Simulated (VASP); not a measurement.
# SnSe (Fm-3m) in VASP: single point with LDA

Aim: the single point of SnSe with LDA.

Program: VASP 6.6.1. These are calculated values, not measurements. Logs are shortened: lines on timing, memory, paths and dates and some standing lists are left out, and cuts for length are marked.

## Step 1: The cell of the first run

Symmetry: Fm-3m, No. 225, cubic system. Conventional cell: a = 5.960 Å, b = 5.960 Å, c = 5.960 Å, α = 90.00°, β = 90.00°, γ = 90.00°. Within 3.9 Å of Sn (site symmetry m-3m) lie 6 Se at 2.98 Å. Within 3.9 Å of Se (site symmetry m-3m) lie 6 Sn at 2.98 Å.

## Step 2: Single point, LDA

The input, INCAR:

```
PREC = Accurate
ENCUT = 500
EDIFF = 1E-6
ISMEAR = 0
SIGMA = 0.05
LREAL = F
LASPH = T
NELM = 120
ALGO = Normal
ISIF = 2
LWAVE = F
LCHARG = F
NBANDS = 17
GGA_COMPAT = F
```

The input, KPOINTS:

```
regular mesh
0
Gamma
  6 6 6
```

The input, POSCAR:

```
SnSe
1.0
    0.0000000000      2.9800000000      2.9800000000
    2.9800000000      0.0000000000      2.9800000000
    2.9800000000      2.9800000000      0.0000000000
Sn Se
1 1
Direct
    0.0000000000      0.0000000000      0.0000000000
    0.5000000000      0.5000000000      0.5000000000
```

Potentials or basis: VASP PAW LDA potentials, release 64 (Sn_d, Se).

The run is started by

```console
> cat potpaw_LDA.64/Sn_d/POTCAR potpaw_LDA.64/Se/POTCAR > POTCAR
> mpirun -np 1 vasp_std > vasp.out
```

OUTCAR:

```text
PREC = Accurate
   ENCUT = 500
   EDIFF = 1E-6
   ISMEAR = 0
   LREAL = F
   LASPH = T
   NELM = 120
   ISIF = 2

 ion  position               nearest neighbor table
   1  0.000  0.000  0.000-   2 2.98   2 2.98   2 2.98   2 2.98   2 2.98   2 2.98
   2  0.500  0.500  0.500-   1 2.98   1 2.98   1 2.98   1 2.98   1 2.98   1 2.98

  LATTYP: Found a face centered cubic cell.
 ALAT       =     5.9600000000

  Lattice vectors:

 A1 = (   0.0000000000,   2.9800000000,   2.9800000000)
 A2 = (   2.9800000000,   0.0000000000,   2.9800000000)
 A3 = (   2.9800000000,   2.9800000000,   0.0000000000)

Analysis of symmetry for initial positions (statically):
=====================================================================
 Subroutine PRICEL returns:
 Original cell was already a primitive cell.

 Routine SETGRP: Setting up the symmetry group for a
 face centered cubic supercell.

 Subroutine GETGRP returns: Found 48 space group operations
 (whereof 48 operations were pure point group operations)
 out of a pool of 48 trial point group operations.

The static configuration has the point symmetry O_h .

Analysis of symmetry for dynamics (positions and initial velocities):
=====================================================================
 Subroutine PRICEL returns:
 Original cell was already a primitive cell.

 Routine SETGRP: Setting up the symmetry group for a
 face centered cubic supercell.

 Subroutine GETGRP returns: Found 48 space group operations
 (whereof 48 operations were pure point group operations)
 out of a pool of 48 trial point group operations.

The dynamic configuration has the point symmetry O_h .

 Subroutine INISYM returns: Found 48 space group operations
 (whereof 48 operations are pure point group operations),
 and found     1 'primitive' translations

----------------------------------------------------------------------------------------

                                     Primitive cell

  volume of cell :      52.9272

  direct lattice vectors                    reciprocal lattice vectors
     0.000000000  2.980000000  2.980000000    -0.167785235  0.167785235  0.167785235
     2.980000000  0.000000000  2.980000000     0.167785235 -0.167785235  0.167785235
     2.980000000  2.980000000  0.000000000     0.167785235  0.167785235 -0.167785235

  length of vectors
     4.214356416  4.214356416  4.214356416     0.290612552  0.290612552  0.290612552

  position of ions in fractional coordinates (direct lattice)
     0.000000000  0.000000000  0.000000000
     0.500000000  0.500000000  0.500000000

  ion indices of the primitive-cell ions
   primitive index   ion index
                 1           1
                 2           2

----------------------------------------------------------------------------------------

 KPOINTS: regular mesh

Automatic generation of k-mesh.
 Grid dimensions read from file:
 generate k-points for:    6    6    6

 Generating k-lattice:

  Cartesian coordinates                     Fractional coordinates (reciprocal lattice)
    -0.027964206  0.027964206  0.027964206     0.166666667  0.000000000  0.000000000
     0.027964206 -0.027964206  0.027964206     0.000000000  0.166666667  0.000000000
     0.027964206  0.027964206 -0.027964206     0.000000000  0.000000000  0.166666667

  Length of vectors
     0.048435425  0.048435425  0.048435425

  Shift w.r.t. Gamma in fractional coordinates (k-lattice)
     0.000000000  0.000000000  0.000000000

 Subroutine IBZKPT returns following result:
 ===========================================

 Found     16 irreducible k-points:

 Following reciprocal coordinates:
            Coordinates               Weight
  0.000000  0.000000  0.000000      1.000000
  0.166667  0.000000  0.000000      8.000000
  0.333333  0.000000  0.000000      8.000000
  0.500000  0.000000  0.000000      4.000000
  0.166667  0.166667  0.000000      6.000000
  0.333333  0.166667  0.000000     24.000000
[... 8 lines left out ...]
 -0.333333  0.333333  0.166667     24.000000
 -0.333333  0.500000  0.166667     12.000000
   k-points           NKPTS =     16   k-points in BZ     NKDIM =     16   number of bands    NBANDS=     17
   number of dos      NEDOS =    301   number of ions     NIONS =      2
   total plane-waves  NPLWV =  32768
   dimension x,y,z NGX =    32 NGY =   32 NGZ =   32
   dimension x,y,z NGXF=    64 NGYF=   64 NGZF=   64
   ions per type =               1   1
   NGX,Y,Z   is equivalent  to a cutoff of  12.62, 12.62, 12.62 a.u.
   NGXF,Y,Z  is equivalent  to a cutoff of  25.25, 25.25, 25.25 a.u.
 SYSTEM =  unknown system
   PREC   = accura    normal or accurate (medium, high low for compatibility)
   ISTART =      0    job   : 0-new  1-cont  2-samecut
   ICHARG =      2    charge: 1-file 2-atom 10-const
   ISPIN  =      1    spin polarized calculation?
   LNONCOLLINEAR =      F non collinear calculations
   LSORBIT =      F    spin-orbit coupling
   LASPH  =      T    aspherical Exc in radial PAW
   ENCUT  =  500.0 eV  36.75 Ry    6.06 a.u.   7.68  7.68  7.68*2*pi/ulx,y,z
   NELM   =    120;   NELMIN=  2; NELMDL= -5     # of ELM steps
   EDIFF  = 0.1E-05   stopping-criterion for ELM
   LREAL  =      F    real-space projection
   EDIFFG = 0.1E-04   stopping-criterion for IOM
   NSW    =      0    number of steps for IOM
   IBRION =     -1    ionic relax: 0-MD 1-quasi-New 2-CG
   NFREE  =      0    steps in history (QN), initial steepest desc. (CG)
   ISIF   =      2    stress and relaxation
   ISYM   =      2    0-nonsym 1-usesym 2-fastsym
   POTIM  = 0.5000    time-step for ionic-motion
   TEBEG  =    0.0;   TEEND  =   0.0 temperature during run
   PSTRESS=    0.0 pullay stress
   NELECT =      20.0000    total number of electrons
   NUPDOWN=      -1.0000    fix difference up-down
   EMIN   =  10.00;   EMAX   =-10.00  energy-range for DOS
   EFERMI =   0.00;   METHOD = LEGACY
   ISMEAR =     0;   SIGMA  =   0.05  broadening in eV -4-tet -1-fermi 0-gaus
   EFERMI_NEDOS =   21; number of points for ismear=-14 and -15
   IALGO  =     38    algorithm
   IMIX   =      4    mixing-type and parameters
     AMIX     =   0.40;   BMIX     =  1.00
     AMIX_MAG =   1.60;   BMIX_MAG =  1.00
  volume/ion in A,a.u.               =      26.46       178.59
  Fermi-wavevector in a.u.,A,eV,Ry     =   1.183564  2.236612 19.059378  1.400825
  Thomas-Fermi vector in A             =   2.319796
   LORBIT       =      0    0 simple, 1 ext, 2 COOP (PROOUT), +10 PAW based schemes
   GGA     = CA    functional components
   LHFCALC =     F    Hartree Fock is set to
   AEXX    =    0.0000 exact exchange contribution
   IVDW    =     0    specifies the selected vdW correction
   LEPSILON=     F    determine dielectric tensor
   LRPA    =     F    only Hartree local field effects (RPA)
 non-spin polarized calculation
 Gauss-broadening in eV      SIGMA  =   0.05
  energy-cutoff  :      500.00
  volume of cell :       52.93
 maximum number of plane-waves:      1363
   NGX = 15   NGY = 15   NGZ = 15

 number of electron      20.0000010 magnetization

 Free energy of the ion-electron system (eV)
  ---------------------------------------------------
  ext. energy  EPLUGINS =         0.00000000
  ---------------------------------------------------
  free energy    TOTEN  =        -9.52205416 eV

  energy without entropy =       -9.52205416  energy(sigma->0) =       -9.52205416

 E-fermi :   5.9628     XC(G=0): -10.0199

 val. band max:        5.6450752744   @ k =   0.5000   0.0000   0.0000
 cond. band min:       6.3986427913   @ k =   0.5000   0.0000   0.0000
 fundamental gap:      0.7535675169
 Fermi energy:         5.9628141074

 k-point     1 :       0.0000    0.0000    0.0000
  band No.  band energies     occupation
      1     -15.7364      2.00000
      2     -15.7364      2.00000
      3     -15.7326      2.00000
      4     -15.7326      2.00000
      5     -15.7326      2.00000
      6      -8.3243      2.00000
[... 9 lines left out ...]
     16      11.5945      0.00000
     17      13.8520      0.00000

 k-point     2 :       0.1667    0.0000    0.0000
  band No.  band energies     occupation
      1     -15.7383      2.00000
      2     -15.7383      2.00000
      3     -15.7319      2.00000
      4     -15.7293      2.00000
      5     -15.7293      2.00000
      6      -8.1222      2.00000
[... 9 lines left out ...]
     16      12.2381      0.00000
     17      15.7073      0.00000

 k-point     3 :       0.3333    0.0000    0.0000
  band No.  band energies     occupation
      1     -15.7429      2.00000
      2     -15.7429      2.00000
      3     -15.7306      2.00000
      4     -15.7219      2.00000
      5     -15.7219      2.00000
      6      -7.6340      2.00000
[... 9 lines left out ...]
     16      13.9038      0.00000
     17      17.7055      0.00000

 k-point     4 :       0.5000    0.0000    0.0000
  band No.  band energies     occupation
      1     -15.7452      2.00000
      2     -15.7452      2.00000
      3     -15.7299      2.00000
      4     -15.7181      2.00000
      5     -15.7181      2.00000
      6      -7.3223      2.00000
[... 9 lines left out ...]
     16      16.0235      0.00000
     17      16.0235      0.00000

 k-point     5 :       0.1667    0.1667    0.0000
  band No.  band energies     occupation
      1     -15.7426      2.00000
      2     -15.7345      2.00000
      3     -15.7342      2.00000
      4     -15.7276      2.00000
      5     -15.7276      2.00000
      6      -8.0543      2.00000
[... 9 lines left out ...]
     16      13.3318      0.00000
     17      14.3634      0.00000

 k-point     6 :       0.3333    0.1667    0.0000
  band No.  band energies     occupation
      1     -15.7487      2.00000
      2     -15.7360      2.00000
      3     -15.7337      2.00000
      4     -15.7230      2.00000
      5     -15.7207      2.00000
      6      -7.6570      2.00000
[... 9 lines left out ...]
     16      14.8396      0.00000
     17      16.4851      0.00000

 k-point     7 :       0.5000    0.1667    0.0000
  band No.  band energies     occupation
      1     -15.7506      2.00000
      2     -15.7403      2.00000
      3     -15.7293      2.00000
      4     -15.7209      2.00000
      5     -15.7171      2.00000
      6      -7.2553      2.00000
[... 9 lines left out ...]
     16      16.2005      0.00000
     17      16.5794      0.00000

 k-point     8 :      -0.3333    0.1667    0.0000
  band No.  band energies     occupation
      1     -15.7466      2.00000
      2     -15.7424      2.00000
      3     -15.7281      2.00000
      4     -15.7208      2.00000
      5     -15.7208      2.00000
      6      -7.3595      2.00000
[... 9 lines left out ...]
     16      15.2126      0.00000
     17      16.9096      0.00000

 k-point     9 :      -0.1667    0.1667    0.0000
  band No.  band energies     occupation
      1     -15.7412      2.00000
      2     -15.7404      2.00000
      3     -15.7310      2.00000
      4     -15.7272      2.00000
      5     -15.7234      2.00000
      6      -7.8197      2.00000
[... 9 lines left out ...]
     16      14.4017      0.00000
     17      15.1221      0.00000

 k-point    10 :       0.3333    0.3333    0.0000
  band No.  band energies     occupation
      1     -15.7598      2.00000
      2     -15.7384      2.00000
      3     -15.7298      2.00000
      4     -15.7173      2.00000
      5     -15.7173      2.00000
      6      -7.4093      2.00000
[... 9 lines left out ...]
     16      16.4958      0.00000
     17      16.7736      0.00000

 k-point    11 :       0.5000    0.3333    0.0000
  band No.  band energies     occupation
      1     -15.7635      2.00000
      2     -15.7363      2.00000
      3     -15.7313      2.00000
      4     -15.7158      2.00000
      5     -15.7142      2.00000
      6      -7.1032      2.00000
[... 9 lines left out ...]
     16      16.9451      0.00000
     17      17.3333      0.00000

 k-point    12 :      -0.3333    0.3333    0.0000
  band No.  band energies     occupation
      1     -15.7565      2.00000
      2     -15.7367      2.00000
      3     -15.7284      2.00000
      4     -15.7207      2.00000
      5     -15.7169      2.00000
      6      -7.0762      2.00000
[... 9 lines left out ...]
     16      14.8646      0.00000
     17      17.4522      0.00000

 k-point    13 :       0.5000    0.5000    0.0000
  band No.  band energies     occupation
      1     -15.7707      2.00000
      2     -15.7403      2.00000
      3     -15.7276      2.00000
      4     -15.7121      2.00000
      5     -15.7121      2.00000
      6      -7.0167      2.00000
[... 9 lines left out ...]
     16      17.5974      0.00000
     17      18.5046      0.00000

 k-point    14 :       0.5000    0.3333    0.1667
  band No.  band energies     occupation
      1     -15.7543      2.00000
      2     -15.7362      2.00000
      3     -15.7323      2.00000
      4     -15.7198      2.00000
      5     -15.7176      2.00000
      6      -7.2889      2.00000
[... 9 lines left out ...]
     16      15.7766      0.00000
     17      16.3525      0.00000

 k-point    15 :      -0.3333    0.3333    0.1667
  band No.  band energies     occupation
      1     -15.7560      2.00000
      2     -15.7376      2.00000
      3     -15.7264      2.00000
      4     -15.7246      2.00000
      5     -15.7147      2.00000
      6      -7.0760      2.00000
[... 9 lines left out ...]
     16      17.2681      0.00000
     17      17.2937      0.00000

 k-point    16 :      -0.3333    0.5000    0.1667
  band No.  band energies     occupation
      1     -15.7631      2.00000
      2     -15.7335      2.00000
      3     -15.7328      2.00000
      4     -15.7193      2.00000
      5     -15.7121      2.00000
      6      -6.9940      2.00000
[... 9 lines left out ...]
     16      17.1000      0.00000
     17      18.6053      0.00000

------------------------ aborting loop because EDIFF is reached ----------------------------------------

  FORCE on cell =-STRESS in cart. coord.  units (eV):
  Direction    XX          YY          ZZ          XY          YZ          ZX
  --------------------------------------------------------------------------------------
  -------------------------------------------------------------------------------------
  Total       -0.7047402     -0.7047402     -0.7047402     -0.0000000     -0.0000000     -0.0000000
  in kB      -21.3334366    -21.3334366    -21.3334366     -0.0000000     -0.0000000     -0.0000000
  external PRESSURE =     -21.3334366 kB  Pullay stress =       0.0000000 kB

 VOLUME and BASIS-vectors are now :
 -----------------------------------------------------------------------------
  energy-cutoff  :      500.00
  volume of cell :       52.93
      direct lattice vectors                 reciprocal lattice vectors
     0.000000000  2.980000000  2.980000000    -0.167785235  0.167785235  0.167785235
     2.980000000  0.000000000  2.980000000     0.167785235 -0.167785235  0.167785235
     2.980000000  2.980000000  0.000000000     0.167785235  0.167785235 -0.167785235

 POSITION                                       TOTAL-FORCE (eV/Angst)
 -----------------------------------------------------------------------------------
      0.00000      0.00000      0.00000        -0.000000      0.000000      0.000000
      2.98000      2.98000      2.98000         0.000000     -0.000000     -0.000000
 -----------------------------------------------------------------------------------
    total drift:                                0.000000     -0.000000     -0.000000

  FREE ENERGIE OF THE ION-ELECTRON SYSTEM (eV)
  ---------------------------------------------------
  free  energy   TOTEN  =        -9.5220541584 eV

  energy  without entropy=       -9.5220541584  energy(sigma->0) =       -9.52205416
```

Wall time 11 s (1 thread of Intel Xeon 8481C, shared host); peak memory 0.16 GiB.

What came out:

- Free energy: -9.5221 eV
- Pressure: -2.1 GPa
- Band gap on the k mesh: 0.75 eV

Caveat: semilocal functionals underestimate gaps, and a narrow one can read as zero; spin-orbit coupling is left out, which moves the levels of the heavy elements.
